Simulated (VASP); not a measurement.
# K in VASP: a series of runs

Runs on K. Level: PBE. Tasks: single point.

Everything below comes from runs of VASP 6.6.1. Logs are shortened: lines on timing, memory, paths and dates and some standing lists are left out, and cuts for length are marked.

## (1) The cell of the first run

The structure is hexagonal, space group P6_3/mmc (No. 194). The conventional cell has a = 4.762 Å, b = 4.762 Å, c = 7.830 Å, α = 90.00°, β = 90.00°, γ = 120.00°.

This isn't the form of K at room conditions, which is bcc.

## (2) Single point, PBE

INCAR

```
PREC = Accurate
ENCUT = 520
EDIFF = 1E-6
ISMEAR = -1
SIGMA = 0.05
LREAL = False
LASPH = True
NELM = 60
ALGO = Fast
ISIF = 2
LWAVE = False
LCHARG = False
GGA = PE
NBANDS = 16
```

KPOINTS

```
regular mesh
0
Gamma
  7 7 4
```

POSCAR

```
K
1.0
    4.7623960204      0.0000000000      0.0000000000
   -2.3811980102      4.1243559365      0.0000000000
    0.0000000000      0.0000000000      7.8299713200
K
2
Direct
    0.6666666667      0.3333333333      0.7500000000
    0.3333333333      0.6666666667      0.2500000000
```

Potentials or basis: VASP PAW PBE potentials, release 64 (K_sv).

The run is started by

```sh
$ cat potpaw_PBE.64/K_sv/POTCAR > POTCAR
$ mpirun -np 1 vasp_std > vasp.out
```

OUTCAR:

```text
PREC = Accurate
   ENCUT = 520
   EDIFF = 1E-6
   ISMEAR = -1
   LREAL = False
   LASPH = True
   NELM = 60
   ISIF = 2
   GGA = PE

 ion  position               nearest neighbor table
   1  0.667  0.333  0.750-
   2  0.333  0.667  0.250-

  LATTYP: Found a hexagonal cell.
 ALAT       =     4.7623960204
 C/A-ratio  =     1.6441243623

  Lattice vectors:

 A1 = (   4.7623960204,   0.0000000000,   0.0000000000)
 A2 = (  -2.3811980102,   4.1243559365,   0.0000000000)
 A3 = (   0.0000000000,   0.0000000000,   7.8299713200)

Analysis of symmetry for initial positions (statically):
=====================================================================
 Subroutine PRICEL returns:
 Original cell was already a primitive cell.

 Routine SETGRP: Setting up the symmetry group for a
 hexagonal supercell.

 Subroutine GETGRP returns: Found 24 space group operations
 (whereof 12 operations were pure point group operations)
 out of a pool of 24 trial point group operations.

The static configuration has the point symmetry D_3d.
 The point group associated with its full space group is D_6h.

Analysis of symmetry for dynamics (positions and initial velocities):
=====================================================================
 Subroutine PRICEL returns:
 Original cell was already a primitive cell.

 Routine SETGRP: Setting up the symmetry group for a
 hexagonal supercell.

 Subroutine GETGRP returns: Found 24 space group operations
 (whereof 12 operations were pure point group operations)
 out of a pool of 24 trial point group operations.

The dynamic configuration has the point symmetry D_3d.
 The point group associated with its full space group is D_6h.

 Subroutine INISYM returns: Found 24 space group operations
 (whereof 12 operations are pure point group operations),
 and found     1 'primitive' translations

----------------------------------------------------------------------------------------

                                     Primitive cell

  volume of cell :     153.7949

  direct lattice vectors                    reciprocal lattice vectors
     4.762396020  0.000000000  0.000000000     0.209978338  0.121231050  0.000000000
    -2.381198010  4.124355936  0.000000000     0.000000000  0.242462100  0.000000000
     0.000000000  0.000000000  7.829971320     0.000000000  0.000000000  0.127714389

  length of vectors
     4.762396020  4.762396020  7.829971320     0.242462100  0.242462100  0.127714389

  position of ions in fractional coordinates (direct lattice)
     0.666666667  0.333333333  0.750000000
     0.333333333  0.666666667  0.250000000

  ion indices of the primitive-cell ions
   primitive index   ion index
                 1           1
                 2           2

----------------------------------------------------------------------------------------

 KPOINTS: regular mesh

Automatic generation of k-mesh.
 Grid dimensions read from file:
 generate k-points for:    7    7    4

 Generating k-lattice:

  Cartesian coordinates                     Fractional coordinates (reciprocal lattice)
     0.029996905  0.017318721  0.000000000     0.142857143  0.000000000  0.000000000
     0.000000000  0.034637443  0.000000000     0.000000000  0.142857143  0.000000000
     0.000000000  0.000000000  0.031928597     0.000000000  0.000000000  0.250000000

  Length of vectors
     0.034637443  0.034637443  0.031928597

  Shift w.r.t. Gamma in fractional coordinates (k-lattice)
     0.000000000  0.000000000  0.000000000

 Subroutine IBZKPT returns following result:
 ===========================================

 Found     24 irreducible k-points:

 Following reciprocal coordinates:
            Coordinates               Weight
  0.000000  0.000000  0.000000      1.000000
  0.142857  0.000000  0.000000      6.000000
  0.285714  0.000000  0.000000      6.000000
  0.428571  0.000000  0.000000      6.000000
  0.142857  0.142857  0.000000      6.000000
  0.285714  0.142857  0.000000     12.000000
[... 16 lines left out ...]
  0.428571  0.142857  0.500000      6.000000
  0.285714  0.285714  0.500000      6.000000
   k-points           NKPTS =     24   k-points in BZ     NKDIM =     24   number of bands    NBANDS=     16
   number of dos      NEDOS =    301   number of ions     NIONS =      2
   total plane-waves  NPLWV =  77760
   dimension x,y,z NGX =    36 NGY =   36 NGZ =   60
   dimension x,y,z NGXF=    72 NGYF=   72 NGZF=  120
   ions per type =               2
   NGX,Y,Z   is equivalent  to a cutoff of  12.57, 12.57, 12.74 a.u.
   NGXF,Y,Z  is equivalent  to a cutoff of  25.13, 25.13, 25.48 a.u.
 SYSTEM =  unknown system
   PREC   = accura    normal or accurate (medium, high low for compatibility)
   ISTART =      0    job   : 0-new  1-cont  2-samecut
   ICHARG =      2    charge: 1-file 2-atom 10-const
   ISPIN  =      1    spin polarized calculation?
   LNONCOLLINEAR =      F non collinear calculations
   LSORBIT =      F    spin-orbit coupling
   LASPH  =      T    aspherical Exc in radial PAW
   ENCUT  =  520.0 eV  38.22 Ry    6.18 a.u.   8.85  8.85 14.56*2*pi/ulx,y,z
   NELM   =     60;   NELMIN=  2; NELMDL= -5     # of ELM steps
   EDIFF  = 0.1E-05   stopping-criterion for ELM
   LREAL  =      F    real-space projection
   EDIFFG = 0.1E-04   stopping-criterion for IOM
   NSW    =      0    number of steps for IOM
   IBRION =     -1    ionic relax: 0-MD 1-quasi-New 2-CG
   NFREE  =      0    steps in history (QN), initial steepest desc. (CG)
   ISIF   =      2    stress and relaxation
   ISYM   =      2    0-nonsym 1-usesym 2-fastsym
   POTIM  = 0.5000    time-step for ionic-motion
   TEBEG  =    0.0;   TEEND  =   0.0 temperature during run
   PSTRESS=    0.0 pullay stress
   NELECT =      18.0000    total number of electrons
   NUPDOWN=      -1.0000    fix difference up-down
   EMIN   =  10.00;   EMAX   =-10.00  energy-range for DOS
   EFERMI =   0.00;   METHOD = LEGACY
   ISMEAR =    -1;   SIGMA  =   0.05  broadening in eV -4-tet -1-fermi 0-gaus
   EFERMI_NEDOS =   21; number of points for ismear=-14 and -15
   IALGO  =     68    algorithm
   IMIX   =      4    mixing-type and parameters
     AMIX     =   0.40;   BMIX     =  1.00
     AMIX_MAG =   1.60;   BMIX_MAG =  1.00
  volume/ion in A,a.u.               =      76.90       518.93
  Fermi-wavevector in a.u.,A,eV,Ry     =   0.800790  1.513273  8.724925  0.641264
  Thomas-Fermi vector in A             =   1.908153
   LORBIT       =      0    0 simple, 1 ext, 2 COOP (PROOUT), +10 PAW based schemes
   GGA     = PE    functional components
   LHFCALC =     F    Hartree Fock is set to
   AEXX    =    0.0000 exact exchange contribution
   IVDW    =     0    specifies the selected vdW correction
   LEPSILON=     F    determine dielectric tensor
   LRPA    =     F    only Hartree local field effects (RPA)
 non-spin polarized calculation
 RMM-DIIS sequential band-by-band and
  energy-cutoff  :      520.00
  volume of cell :      153.79
 maximum number of plane-waves:      4170
 NGX is ok and might be reduce to    36
   NGX = 17   NGY = 17   NGZ = 29

 number of electron      18.0000001 magnetization

 Free energy of the ion-electron system (eV)
  ---------------------------------------------------
  ext. energy  EPLUGINS =         0.00000000
  ---------------------------------------------------
  free energy    TOTEN  =        -2.10519789 eV

  energy without entropy =       -2.09441685  energy(sigma->0) =       -2.09980737

 E-fermi :  -0.2221     XC(G=0):  -5.5445

 val. band max:       -0.2901261231   @ k =   0.1429   0.1429   0.2500
 cond. band min:      -0.1217208157   @ k =   0.2857   0.0000   0.2500
 fundamental gap:      0.1684053074
 Fermi energy:        -0.2221432234

 k-point     1 :       0.0000    0.0000    0.0000
  band No.  band energies     occupation
      1     -32.3699      2.00000
      2     -32.3670      2.00000
      3     -15.8780      2.00000
      4     -15.8311      2.00000
      5     -15.8311      2.00000
      6     -15.8234      2.00000
[... 8 lines left out ...]
     15       4.2159      0.00000
     16       4.2167      0.00000

 k-point     2 :       0.1429    0.0000    0.0000
  band No.  band energies     occupation
      1     -32.3694      2.00000
      2     -32.3668      2.00000
      3     -15.8744      2.00000
      4     -15.8393      2.00000
      5     -15.8337      2.00000
      6     -15.8319      2.00000
[... 8 lines left out ...]
     15       4.1591      0.00000
     16       4.1901      0.00000

 k-point     3 :       0.2857    0.0000    0.0000
  band No.  band energies     occupation
      1     -32.3682      2.00000
      2     -32.3662      2.00000
      3     -15.8653      2.00000
      4     -15.8579      2.00000
      5     -15.8504      2.00000
      6     -15.8392      2.00000
[... 8 lines left out ...]
     15       4.0231      0.00000
     16       4.2076      0.00000

 k-point     4 :       0.4286    0.0000    0.0000
  band No.  band energies     occupation
      1     -32.3671      2.00000
      2     -32.3660      2.00000
      3     -15.8731      2.00000
      4     -15.8649      2.00000
      5     -15.8554      2.00000
      6     -15.8435      2.00000
[... 8 lines left out ...]
     15       3.7899      0.00000
     16       4.5502      0.00000
[... 324 lines left out ...]
 k-point    22 :       0.2857    0.1429    0.5000
  band No.  band energies     occupation
      1     -32.3667      2.00000
      2     -32.3667      2.00000
      3     -15.8695      2.00000
      4     -15.8695      2.00000
      5     -15.8432      2.00000
      6     -15.8432      2.00000
[... 8 lines left out ...]
     15       3.8233      0.00000
     16       3.8233      0.00000

 k-point    23 :       0.4286    0.1429    0.5000
  band No.  band energies     occupation
      1     -32.3663      2.00000
      2     -32.3663      2.00000
      3     -15.8750      2.00000
      4     -15.8750      2.00000
      5     -15.8459      2.00000
      6     -15.8459      2.00000
[... 8 lines left out ...]
     15       3.9218      0.00000
     16       3.9218      0.00000

 k-point    24 :       0.2857    0.2857    0.5000
  band No.  band energies     occupation
      1     -32.3662      2.00000
      2     -32.3662      2.00000
      3     -15.8698      2.00000
      4     -15.8698      2.00000
      5     -15.8540      2.00000
      6     -15.8540      2.00000
[... 8 lines left out ...]
     15       4.0044      0.00000
     16       4.0044      0.00000

------------------------ aborting loop because EDIFF is reached ----------------------------------------

  FORCE on cell =-STRESS in cart. coord.  units (eV):
  Direction    XX          YY          ZZ          XY          YZ          ZX
  --------------------------------------------------------------------------------------
  -------------------------------------------------------------------------------------
  Total       -0.1547982     -0.1547982     -0.0889417      0.0000000     -0.0000000      0.0000000
  in kB       -1.6126299     -1.6126299     -0.9265612      0.0000000     -0.0000000      0.0000000
  external PRESSURE =      -1.3839404 kB  Pullay stress =       0.0000000 kB

 VOLUME and BASIS-vectors are now :
 -----------------------------------------------------------------------------
  energy-cutoff  :      520.00
  volume of cell :      153.79
      direct lattice vectors                 reciprocal lattice vectors
     4.762396020  0.000000000  0.000000000     0.209978338  0.121231050  0.000000000
    -2.381198010  4.124355936  0.000000000     0.000000000  0.242462100  0.000000000
     0.000000000  0.000000000  7.829971320     0.000000000  0.000000000  0.127714389

 POSITION                                       TOTAL-FORCE (eV/Angst)
 -----------------------------------------------------------------------------------
      2.38120      1.37479      5.87248         0.000000     -0.000000     -0.000000
     -0.00000      2.74957      1.95749        -0.000000      0.000000      0.000000
 -----------------------------------------------------------------------------------
    total drift:                               -0.000000      0.000000     -0.000000

  FREE ENERGIE OF THE ION-ELECTRON SYSTEM (eV)
  ---------------------------------------------------
  free  energy   TOTEN  =        -2.1051978941 eV

  energy  without entropy=       -2.0944168461  energy(sigma->0) =       -2.09980737
```

It took 55 s on 1 thread of Intel Xeon 8259CL, shared host; peak memory 0.27 GiB.

What came out:

```
Free energy            : -2.1052 eV
Pressure               : -0.1 GPa
Band gap on the k mesh : zero (bands 9 and 10 overlap by 2.18 eV)
```

## (3) Single point, PBE

This run uses another cell than the first one, of 78.44 Å³/atom.

INCAR

```
PREC = Accurate ; ENCUT = 520
EDIFF = 1E-6 ; ISMEAR = -1
SIGMA = 0.05 ; LREAL = F
LASPH = T ; NELM = 80
ALGO = Normal ; ISIF = 2
LWAVE = F ; LCHARG = F
GGA = PE ; NBANDS = 16
```

KPOINTS is that of step 2.

POSCAR

```
K
1.0
    4.7939359861      0.0000000000      0.0000000000
   -2.3969679930      4.1516703480      0.0000000000
    0.0000000000      0.0000000000      7.8818269459
K
2
Direct
    0.6666666667      0.3333333333      0.7500000000
    0.3333333333      0.6666666667      0.2500000000
```

Potentials or basis: VASP PAW PBE potentials, release 64 (K_sv).

The run is started by

```sh
$ cat potpaw_PBE.64/K_sv/POTCAR > POTCAR
$ mpirun -np 1 vasp_std > vasp.out
```

OUTCAR:

```text
PREC = Accurate
   ENCUT = 520
   EDIFF = 1E-6
   ISMEAR = -1
   LREAL = F
   LASPH = T
   NELM = 80
   ISIF = 2
   GGA = PE

 ion  position               nearest neighbor table
   1  0.667  0.333  0.750-
   2  0.333  0.667  0.250-

  LATTYP: Found a hexagonal cell.
 ALAT       =     4.7939359861
 C/A-ratio  =     1.6441243623

  Lattice vectors:

 A1 = (   4.7939359861,   0.0000000000,   0.0000000000)
 A2 = (  -2.3969679930,   4.1516703480,   0.0000000000)
 A3 = (   0.0000000000,   0.0000000000,   7.8818269459)

Analysis of symmetry for initial positions (statically):
=====================================================================
 Subroutine PRICEL returns:
 Original cell was already a primitive cell.

 Routine SETGRP: Setting up the symmetry group for a
 hexagonal supercell.

 Subroutine GETGRP returns: Found 24 space group operations
 (whereof 12 operations were pure point group operations)
 out of a pool of 24 trial point group operations.

[... 159 lines left out ...]
  free energy    TOTEN  =        -2.10217582 eV

  energy without entropy =       -2.09125720  energy(sigma->0) =       -2.09671651

 E-fermi :  -0.2625     XC(G=0):  -5.4981

 val. band max:       -0.3303014174   @ k =   0.1429   0.1429   0.2500
 cond. band min:      -0.1633465815   @ k =   0.2857   0.0000   0.2500
 fundamental gap:      0.1669548358
 Fermi energy:        -0.2625090301

 k-point     1 :       0.0000    0.0000    0.0000
  band No.  band energies     occupation
      1     -32.4234      2.00000
      2     -32.4208      2.00000
      3     -15.9287      2.00000
      4     -15.8852      2.00000
      5     -15.8852      2.00000
      6     -15.8780      2.00000
[... 433 lines left out ...]
      3     -15.9211      2.00000
      4     -15.9211      2.00000
      5     -15.9064      2.00000
      6     -15.9064      2.00000
[... 8 lines left out ...]
     15       3.9350      0.00000
     16       3.9350      0.00000

------------------------ aborting loop because EDIFF is reached ----------------------------------------

  FORCE on cell =-STRESS in cart. coord.  units (eV):
  Direction    XX          YY          ZZ          XY          YZ          ZX
  --------------------------------------------------------------------------------------
  -------------------------------------------------------------------------------------
  Total       -0.2178525     -0.2178525     -0.1525116     -0.0000000      0.0000000      0.0000000
  in kB       -2.2250058     -2.2250058     -1.5576557     -0.0000000      0.0000000      0.0000000
  external PRESSURE =      -2.0025558 kB  Pullay stress =       0.0000000 kB

 VOLUME and BASIS-vectors are now :
 -----------------------------------------------------------------------------
  energy-cutoff  :      520.00
  volume of cell :      156.87
      direct lattice vectors                 reciprocal lattice vectors
     4.793935986  0.000000000  0.000000000     0.208596861  0.120433454  0.000000000
    -2.396967993  4.151670348  0.000000000     0.000000000  0.240866908  0.000000000
     0.000000000  0.000000000  7.881826946     0.000000000  0.000000000  0.126874138

 POSITION                                       TOTAL-FORCE (eV/Angst)
 -----------------------------------------------------------------------------------
      2.39697      1.38389      5.91137         0.000000      0.000000      0.000000
     -0.00000      2.76778      1.97046        -0.000000      0.000000     -0.000000
 -----------------------------------------------------------------------------------
    total drift:                               -0.000000      0.000000     -0.000000

  FREE ENERGIE OF THE ION-ELECTRON SYSTEM (eV)
  ---------------------------------------------------
  free  energy   TOTEN  =        -2.1021758232 eV

  energy  without entropy=       -2.0912572031  energy(sigma->0) =       -2.09671651
```

OSZICAR:

```text
N       E                     dE             d eps       ncg     rms          rms(c)
DAV:   1     0.116314091016E+03    0.11631E+03   -0.75270E+03   768   0.878E+02
DAV:   2     0.677362942503E+01   -0.10954E+03   -0.10648E+03   936   0.256E+02
DAV:   3    -0.157231975196E+01   -0.83459E+01   -0.83193E+01  1432   0.526E+01
DAV:   4    -0.209361942012E+01   -0.52130E+00   -0.52123E+00  1096   0.948E+00
DAV:   5    -0.210034547657E+01   -0.67261E-02   -0.67259E-02  1256   0.102E+00    0.257E+00
DAV:   6    -0.210111867972E+01   -0.77320E-03   -0.34391E-03  1072   0.332E-01    0.158E+00
DAV:   7    -0.210199100308E+01   -0.87232E-03   -0.44168E-03  1056   0.406E-01    0.656E-02
DAV:   8    -0.210214077547E+01   -0.14977E-03   -0.49319E-04  1280   0.156E-01    0.306E-02
DAV:   9    -0.210217416945E+01   -0.33394E-04   -0.20293E-05  1128   0.414E-02    0.146E-02
DAV:  10    -0.210217585063E+01   -0.16812E-05   -0.89638E-06  1056   0.198E-02    0.153E-03
DAV:  11    -0.210217582317E+01    0.27461E-07   -0.19203E-07   688   0.257E-03
   1 F= -.21021758E+01 E0= -.20967165E+01  d E =-.109186E-01
```

stdout:

```text
POSCAR found type information on POSCAR K
 POSCAR found :  1 types and       2 ions
 scaLAPACK will be used
 LDA part: xc-table for (Slater+PW92), standard interpolation
 POSCAR, INCAR and KPOINTS ok, starting setup
 FFT: planning ... GRIDC
 FFT: planning ... GRID_SOFT
 FFT: planning ... GRID
 WAVECAR not read
 entering main loop
```

It took 43 s on 1 thread of Intel Xeon 8259CL, shared host; peak memory 0.26 GiB.

What came out:

* Free energy: -2.1022 eV
* Pressure: -0.2 GPa
* Band gap on the k mesh: zero (bands 9 and 10 overlap by 2.16 eV)

(Part 1 of 2 ends here.)
